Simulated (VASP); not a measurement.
# Mg5O (P-3m1) in VASP: single point with PBE

Aim: the single point of Mg5O with PBE.

Everything below comes from runs of VASP 6.6.1. Logs are shortened: lines on timing, memory, paths and dates and some standing lists are left out, and cuts for length are marked.

**1. The cell of the first run**

The structure is trigonal, space group P-3m1 (No. 164). The conventional cell has a = 4.823 Å, b = 4.823 Å, c = 9.453 Å, α = 90.00°, β = 90.00°, γ = 120.00°. Mg (site symmetry 3m) has 9 Mg at 2.98 to 3.51 Å within 3.9 Å. Within 2.4 Å of Mg (site symmetry 3m) lie 1 O at 1.80 Å. Mg (site symmetry -3m) has 8 Mg at 2.92 to 2.98 Å within 3.9 Å. Within 2.4 Å of O (site symmetry -3m) lie 2 Mg at 1.80 Å.

The cell was generated, and may not be a known phase.

**2. Single point, PBE**

INCAR

```
SYSTEM = Mg5O
ALGO = Normal
EDIFF = 1E-6
ENCUT = 600
GGA = PE
GGA_COMPAT = .FALSE.
ISIF = 2
ISMEAR = 0
LASPH = .TRUE.
LCHARG = .TRUE.
LELF = .TRUE.
LREAL = .FALSE.
LVHAR = .TRUE.
LWAVE = .FALSE.
NBANDS = 17
NELM = 120
PREC = Accurate
SIGMA = 0.2
```

KPOINTS

```
k-points
0
G
  5 5 3
  0 0 0
```

POSCAR

```
Mg5O
1.0
    4.8226626007      0.0000000000      0.0000000000
   -2.4113313004      4.1765483261      0.0000000000
    0.0000000000      0.0000000000      9.4529000124
Mg O
5 1
Direct
    0.3333333333      0.6666666667      0.3869136845
    0.6666666667      0.3333333333      0.6130863155
    0.0000000000      0.0000000000      0.8092428709
    0.0000000000      0.0000000000      0.1907571291
    0.0000000000      0.0000000000      0.5000000000
    0.0000000000      0.0000000000      0.0000000000
```

Potentials or basis: VASP PAW PBE potentials, release 64 (Mg, O).

Launch:

```bash
$ cat potpaw_PBE.64/Mg/POTCAR potpaw_PBE.64/O/POTCAR > POTCAR
$ mpirun -np 1 vasp_std > vasp.out
```

OUTCAR:

```text
SYSTEM = Mg5O
   EDIFF = 1E-6
   ENCUT = 600
   GGA = PE
   ISIF = 2
   ISMEAR = 0
   LASPH = .TRUE.
   LREAL = .FALSE.
   NELM = 120
   PREC = Accurate

 ion  position               nearest neighbor table
   1  0.333  0.667  0.387-   5 2.98   5 2.98   5 2.98   4 3.35   4 3.35   4 3.35   2 3.51   2 3.51
                             2 3.51
   2  0.667  0.333  0.613-   5 2.98   5 2.98   5 2.98   3 3.35   3 3.35   3 3.35   1 3.51   1 3.51
                             1 3.51
   3  0.000  0.000  0.809-   6 1.80   5 2.92   2 3.35   2 3.35   2 3.35   4 3.61
   4  0.000  0.000  0.191-   6 1.80   5 2.92   1 3.35   1 3.35   1 3.35   3 3.61
   5  0.000  0.000  0.500-   3 2.92   4 2.92   1 2.98   2 2.98   2 2.98   1 2.98   2 2.98   1 2.98

   6  0.000  0.000  0.000-   3 1.80   4 1.80

  LATTYP: Found a hexagonal cell.
 ALAT       =     4.8226626007
 C/A-ratio  =     1.9600998028

  Lattice vectors:

 A1 = (   4.8226626007,   0.0000000000,   0.0000000000)
 A2 = (  -2.4113313004,   4.1765483261,   0.0000000000)
 A3 = (   0.0000000000,   0.0000000000,   9.4529000124)

Analysis of symmetry for initial positions (statically):
=====================================================================
 Subroutine PRICEL returns:
 Original cell was already a primitive cell.

 Routine SETGRP: Setting up the symmetry group for a
 hexagonal supercell.

 Subroutine GETGRP returns: Found 12 space group operations
 (whereof 12 operations were pure point group operations)
 out of a pool of 24 trial point group operations.

The static configuration has the point symmetry D_3d.

Analysis of symmetry for dynamics (positions and initial velocities):
=====================================================================
 Subroutine PRICEL returns:
 Original cell was already a primitive cell.

 Routine SETGRP: Setting up the symmetry group for a
 hexagonal supercell.

 Subroutine GETGRP returns: Found 12 space group operations
 (whereof 12 operations were pure point group operations)
 out of a pool of 24 trial point group operations.

The dynamic configuration has the point symmetry D_3d.

 Subroutine INISYM returns: Found 12 space group operations
 (whereof 12 operations are pure point group operations),
 and found     1 'primitive' translations

----------------------------------------------------------------------------------------

                                     Primitive cell

  volume of cell :     190.4011

  direct lattice vectors                    reciprocal lattice vectors
     4.822662601  0.000000000  0.000000000     0.207354336  0.119716082  0.000000000
    -2.411331300  4.176548326  0.000000000     0.000000000  0.239432163  0.000000000
     0.000000000  0.000000000  9.452900012     0.000000000  0.000000000  0.105787642

  length of vectors
     4.822662601  4.822662601  9.452900012     0.239432163  0.239432163  0.105787642

  position of ions in fractional coordinates (direct lattice)
     0.333333333  0.666666667  0.386913685
     0.666666667  0.333333333  0.613086315
     0.000000000  0.000000000  0.809242871
     0.000000000  0.000000000  0.190757129
     0.000000000  0.000000000  0.500000000
     0.000000000  0.000000000  0.000000000

  ion indices of the primitive-cell ions
   primitive index   ion index
                 1           1
                 2           2
                 3           3
                 4           4
                 5           5
                 6           6

----------------------------------------------------------------------------------------

 KPOINTS: k-points

Automatic generation of k-mesh.
 Grid dimensions read from file:
 generate k-points for:    5    5    3

 Generating k-lattice:

  Cartesian coordinates                     Fractional coordinates (reciprocal lattice)
     0.041470867  0.023943216  0.000000000     0.200000000  0.000000000  0.000000000
     0.000000000  0.047886433  0.000000000     0.000000000  0.200000000  0.000000000
     0.000000000  0.000000000  0.035262547     0.000000000  0.000000000  0.333333333

  Length of vectors
     0.047886433  0.047886433  0.035262547

  Shift w.r.t. Gamma in fractional coordinates (k-lattice)
     0.000000000  0.000000000  0.000000000

 Subroutine IBZKPT returns following result:
 ===========================================

 Found     12 irreducible k-points:

 Following reciprocal coordinates:
            Coordinates               Weight
  0.000000  0.000000  0.000000      1.000000
  0.200000  0.000000  0.000000      6.000000
  0.400000  0.000000  0.000000      6.000000
  0.200000  0.200000  0.000000      6.000000
  0.400000  0.200000  0.000000      6.000000
  0.000000  0.000000  0.333333      2.000000
  0.200000  0.000000  0.333333      6.000000
  0.000000  0.200000  0.333333      6.000000
  0.400000  0.000000  0.333333      6.000000
  0.000000  0.400000  0.333333      6.000000
  0.200000  0.200000  0.333333     12.000000
  0.400000  0.200000  0.333333     12.000000
   k-points           NKPTS =     12   k-points in BZ     NKDIM =     12   number of bands    NBANDS=     17
   number of dos      NEDOS =    301   number of ions     NIONS =      6
   total plane-waves  NPLWV = 128000
   dimension x,y,z NGX =    40 NGY =   40 NGZ =   80
   dimension x,y,z NGXF=    80 NGYF=   80 NGZF=  160
   ions per type =               5   1
   NGX,Y,Z   is equivalent  to a cutoff of  13.79, 13.79, 14.07 a.u.
   NGXF,Y,Z  is equivalent  to a cutoff of  27.58, 27.58, 28.14 a.u.
 SYSTEM =  Mg5O
   PREC   = accura    normal or accurate (medium, high low for compatibility)
   ISTART =      0    job   : 0-new  1-cont  2-samecut
   ICHARG =      2    charge: 1-file 2-atom 10-const
   ISPIN  =      1    spin polarized calculation?
   LNONCOLLINEAR =      F non collinear calculations
   LSORBIT =      F    spin-orbit coupling
   LASPH  =      T    aspherical Exc in radial PAW
   ENCUT  =  600.0 eV  44.10 Ry    6.64 a.u.   9.63  9.63 18.88*2*pi/ulx,y,z
   NELM   =    120;   NELMIN=  2; NELMDL= -5     # of ELM steps
   EDIFF  = 0.1E-05   stopping-criterion for ELM
   LREAL  =      F    real-space projection
   EDIFFG = 0.1E-04   stopping-criterion for IOM
   NSW    =      0    number of steps for IOM
   IBRION =     -1    ionic relax: 0-MD 1-quasi-New 2-CG
   NFREE  =      0    steps in history (QN), initial steepest desc. (CG)
   ISIF   =      2    stress and relaxation
   ISYM   =      2    0-nonsym 1-usesym 2-fastsym
   POTIM  = 0.5000    time-step for ionic-motion
   TEBEG  =    0.0;   TEEND  =   0.0 temperature during run
   PSTRESS=    0.0 pullay stress
   NELECT =      16.0000    total number of electrons
   NUPDOWN=      -1.0000    fix difference up-down
   EMIN   =  10.00;   EMAX   =-10.00  energy-range for DOS
   EFERMI =   0.00;   METHOD = LEGACY
   ISMEAR =     0;   SIGMA  =   0.20  broadening in eV -4-tet -1-fermi 0-gaus
   EFERMI_NEDOS =   21; number of points for ismear=-14 and -15
   IALGO  =     38    algorithm
   IMIX   =      4    mixing-type and parameters
     AMIX     =   0.40;   BMIX     =  1.00
     AMIX_MAG =   1.60;   BMIX_MAG =  1.00
  volume/ion in A,a.u.               =      31.73       214.15
  Fermi-wavevector in a.u.,A,eV,Ry     =   0.717065  1.355056  6.995868  0.514182
  Thomas-Fermi vector in A             =   1.805648
   LORBIT       =      0    0 simple, 1 ext, 2 COOP (PROOUT), +10 PAW based schemes
   GGA     = PE    functional components
   LHFCALC =     F    Hartree Fock is set to
   AEXX    =    0.0000 exact exchange contribution
   IVDW    =     0    specifies the selected vdW correction
   LEPSILON=     F    determine dielectric tensor
   LRPA    =     F    only Hartree local field effects (RPA)
 non-spin polarized calculation
 Gauss-broadening in eV      SIGMA  =   0.20
  energy-cutoff  :      600.00
  volume of cell :      190.40
 maximum number of plane-waves:      6397
 NGX is ok and might be reduce to    40

 number of electron      16.0000000 magnetization

 Free energy of the ion-electron system (eV)
  ---------------------------------------------------
  ext. energy  EPLUGINS =         0.00000000
  ---------------------------------------------------
  free energy    TOTEN  =       -13.44599890 eV

  energy without entropy =      -13.40162153  energy(sigma->0) =      -13.42381021

 E-fermi :   0.0536     XC(G=0):  -6.7980

 val. band max:       -0.0390414230   @ k =   0.2000   0.0000   0.0000
 cond. band min:       0.1866820313   @ k =   0.2000   0.0000   0.3333
 fundamental gap:      0.2257234543
 Fermi energy:         0.0535681015

 k-point     1 :       0.0000    0.0000    0.0000
  band No.  band energies     occupation
      1     -16.1195      2.00000
      2      -5.5513      2.00000
      3      -3.8240      2.00000
      4      -2.2753      2.00000
      5      -1.2852      2.00000
      6      -1.2852      2.00000
[... 9 lines left out ...]
     16       4.5808      0.00000
     17       4.8786      0.00000

 k-point     2 :       0.2000    0.0000    0.0000
  band No.  band energies     occupation
      1     -16.1165      2.00000
      2      -5.2174      2.00000
      3      -3.6353      2.00000
      4      -2.1532      2.00000
      5      -1.4762      2.00000
      6      -1.3128      2.00000
[... 9 lines left out ...]
     16       4.5440      0.00000
     17       5.2443      0.00000

 k-point     3 :       0.4000    0.0000    0.0000
  band No.  band energies     occupation
      1     -16.1118      2.00000
      2      -4.2434      2.00000
      3      -3.3100      2.00000
      4      -2.5461      2.00000
      5      -1.6043      2.00000
      6      -1.5323      2.00000
[... 152 lines left out ...]
 k-point    11 :       0.2000    0.2000    0.3333
  band No.  band energies     occupation
      1     -16.1127      2.00000
      2      -4.6059      2.00000
      3      -3.1367      2.00000
      4      -2.2813      2.00000
      5      -1.5446      2.00000
      6      -1.3995      2.00000
[... 9 lines left out ...]
     16       4.1763      0.00000
     17       6.0698      0.00000

 k-point    12 :       0.4000    0.2000    0.3333
  band No.  band energies     occupation
      1     -16.1104      2.00000
      2      -3.6889      2.00000
      3      -2.9498      2.00000
      4      -2.8723      2.00000
      5      -1.7665      2.00000
      6      -1.5384      2.00000
[... 9 lines left out ...]
     16       5.2425      0.00000
     17       5.9291      0.00000

------------------------ aborting loop because EDIFF is reached ----------------------------------------

  FORCE on cell =-STRESS in cart. coord.  units (eV):
  Direction    XX          YY          ZZ          XY          YZ          ZX
  --------------------------------------------------------------------------------------
  -------------------------------------------------------------------------------------
  Total       -0.0063778     -0.0063778      0.1012871      0.0000000     -0.0000000      0.0000000
  in kB       -0.0536680     -0.0536680      0.8523057      0.0000000     -0.0000000      0.0000000
  external PRESSURE =       0.2483232 kB  Pullay stress =       0.0000000 kB

 VOLUME and BASIS-vectors are now :
 -----------------------------------------------------------------------------
  energy-cutoff  :      600.00
  volume of cell :      190.40
      direct lattice vectors                 reciprocal lattice vectors
     4.822662601  0.000000000  0.000000000     0.207354336  0.119716082  0.000000000
    -2.411331300  4.176548326  0.000000000     0.000000000  0.239432163  0.000000000
     0.000000000  0.000000000  9.452900012     0.000000000  0.000000000  0.105787642

 POSITION                                       TOTAL-FORCE (eV/Angst)
 -----------------------------------------------------------------------------------
     -0.00000      2.78437      3.65746        -0.000000     -0.000000      0.012983
      2.41133      1.39218      5.79544        -0.000000      0.000000     -0.012983
      0.00000      0.00000      7.64969         0.000000      0.000000     -0.014959
      0.00000      0.00000      1.80321        -0.000000      0.000000      0.014959
      0.00000      0.00000      4.72645        -0.000000      0.000000      0.000000
      0.00000      0.00000      0.00000        -0.000000      0.000000      0.000000
 -----------------------------------------------------------------------------------
    total drift:                               -0.000000     -0.000000     -0.000000

  FREE ENERGIE OF THE ION-ELECTRON SYSTEM (eV)
  ---------------------------------------------------
  free  energy   TOTEN  =       -13.4459988964 eV

  energy  without entropy=      -13.4016215257  energy(sigma->0) =      -13.42381021
```

It took 2 min on 1 thread of Intel Xeon (Emerald Rapids), shared host; peak memory 0.35 GiB.

What came out:

* Free energy: -13.4460 eV
* Pressure: 0.0 GPa
* Largest force: 0.015 eV/Å
* Band gap on the k mesh: zero (bands 8 and 9 overlap by 2.19 eV)

Forces in eV/Å, atoms in the order of the input:
```
Mg   0.000  0.000  0.013
Mg   0.000  0.000 -0.013
Mg   0.000  0.000 -0.015
Mg   0.000  0.000  0.015
Mg   0.000  0.000  0.000
O    0.000  0.000  0.000
```

Levels at points of the mesh, in eV from the Fermi level:
```
           k point  band 5  band 6  band 7  band 8  band 9  band 10  band 11  band 12
(0.00, 0.00, 0.00)   -1.34   -1.34   -0.73    1.85    1.85     2.48     2.48     3.07
```

The gap in the log of VASP goes by the Fermi energy; the results here count the filled bands.